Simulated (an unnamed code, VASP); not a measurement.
# BeZn2Te3 in VASP and in the unnamed code

INCAR

```
PREC = Accurate ; ENCUT = 600
EDIFF = 1E-6 ; ISMEAR = 0
SIGMA = 0.1 ; LREAL = False
LASPH = True ; NELM = 60
ALGO = Normal ; ISIF = 3
LWAVE = False ; LCHARG = False
GGA = PE ; IBRION = 2
NSW = 90 ; EDIFFG = -0.04
```

The input KPOINTS:

```
regular mesh
0
Gamma
  4 4 2
```

File POSCAR:

```
BeZn2Te3
1.0
    3.8871925800      0.0000000000      0.0000000000
    0.0000000000      3.8871925800      0.0000000000
    0.0000000000      0.0000000000      8.2524565000
Be Zn Te
1 2 3
Direct
    0.0000000000      0.0000000000      0.6251500200
    0.5000000000      0.5000000000      0.7286009800
    0.0000000000      0.0000000000      0.2702390000
    0.5000000000      0.0000000000      0.9985610200
    0.0000000000      0.5000000000      0.9985610200
    0.5000000000      0.5000000000      0.3788870000
```

Input for the unnamed code:

```yaml
crystal:
  lattice:
    - [3.88719258, 0.0, 0.0]
    - [0.0, 3.88719258, 0.0]
    - [0.0, 0.0, 8.2524565]
  atoms:
    - { symbol: Be, position: [0.0, 0.0, 0.62515002] }
    - { symbol: Zn, position: [0.5, 0.5, 0.72860098] }
    - { symbol: Zn, position: [0.0, 0.0, 0.270239] }
    - { symbol: Te, position: [0.5, 0.0, 0.99856102] }
    - { symbol: Te, position: [0.0, 0.5, 0.99856102] }
    - { symbol: Te, position: [0.5, 0.5, 0.378887] }
basis:
  ecutwfc: 420
kpoints:
  mp_grid: { grid: [4, 4, 2] }
hamiltonian:
  xc: pbe
scf:
  occupations: { method: gaussian, width: 0.1 }
  lower_state_search: "off"
output:
  forces: true
  stress: true
  eigenvalues: true
relax:
  adjacent_minimum: "off"
  f_tol: 0.04
  max_steps: 70
  cell: { stress_tol: 0.4 }
```

Change from the starting cell: species swapped into the Zr2As3S type (P4mm, No. 99).

Alike in both runs: task relaxation of cell and atoms; functional PBE; k mesh 4 × 4 × 2; occupations gaussian, width 0.1 eV; no spin polarisation.

|  | VASP | unnamed code |
| --- | --- | --- |
| version | VASP 6.6.1 | unnamed code |
| potentials or method | VASP PAW PBE potentials, release 64 (Be, Zn, Te), cutoff 600 eV | scalar-relativistic, plane waves, PAW |
| valence electrons in the cell | 44 | 74 |

The unnamed code gave:

- gap on the k mesh at the Fermi level, each at its own relaxed structure (eV): none
- relaxed volume (Å³/atom): 28.39
- relaxed cell length with the largest relative difference (Å): 8.062

Task: Estimate VASP's values.

Result: gap on the k mesh at the Fermi level, each at its own relaxed structure (eV): none; relaxed volume (Å³/atom): 29.16; relaxed cell length with the largest relative difference (Å): 8.267.

A gap of «none» marks a metal or a gap that the smearing closes. VASP's potentials hold 44 valence electrons a cell and the unnamed code's 74, so a difference there can come from the potentials and not from the codes.

The k mesh is coarse, so the values compare programs but aren't converged. Spin-orbit coupling is off throughout. Noted on VASP's run: the volume moved by over 15 %.

How long it took:

|  | VASP | unnamed code |
| --- | --- | --- |
| wall time | not given | 6.2 min |
| run on | 1 core | 1 thread |
| processor | Intel Xeon Platinum 8488C (Sapphire Rapids) | Intel Xeon at 2.5 GHz (Skylake/Cascade Lake) |
| launch command | `mpirun -np 1 vasp_std > vasp.out` | `dft run input.yaml --threads 1 --pin off --max-ram 2560MiB --backend cpu --events-out ev --progress --plain --runs-dir out` |

Each run was timed once on a host shared with other jobs, which can slow it. The unnamed code's time covers its whole relaxation, of 20 steps. The unnamed code was a development build.
